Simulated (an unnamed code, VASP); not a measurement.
## Hf, level by level in two programs

```
Hf
1.0
     3.19670    0.00000    0.00000
    -1.59835    2.76842    0.00000
     0.00000    0.00000    5.05780
Hf
2
Cartesian
  1.5984 0.9228 3.7934
  0.0000 1.8456 1.2645
```

Single points on this cell with VASP 6.6.1 and the unnamed code. Each row is one pair of runs. Alike in all rows: spin: off; k mesh: 5 × 5 × 3; smearing: fermi-dirac, width 0.05 eV; VASP's potentials, cutoff: VASP PAW PBE potentials, release 64 (Hf_pv), 520 eV.

```csv
level,"unnamed code's potentials, cutoff","gap on the k mesh at the Fermi level (eV), VASP","gap on the k mesh at the Fermi level (eV), the unnamed code","pressure (GPa), VASP","pressure (GPa), the unnamed code"
B3LYP5,"unnamed-code PAW, 420 eV",none,none,1.2,2.7
r2SCAN0,"unnamed-code PAW, 500 eV",none,none,-1.9,0.4
r2SCANh,"unnamed-code PAW, 500 eV",?,none,?,-0.4
```

Question: Fill in what VASP gave in row 3.

Answer: gap on the k mesh at the Fermi level (eV): none; pressure (GPa): -1.7.

VASP's potentials hold 20 valence electrons a cell and the unnamed code's 52, so a difference there can come from the potentials and not from the codes.

A gap of «none» marks a metal or a gap that the smearing closes.

The k mesh is coarse, so the values compare programs but aren't converged. Neither program's run includes spin-orbit coupling.

Wall times: B3LYP5 single point in the unnamed code, 19 s on 2 threads. Between them, the runs used 1 to 2 threads of various Arm Neoverse and Intel Xeon processors. The hosts were shared with other jobs. The unnamed code was a development build.
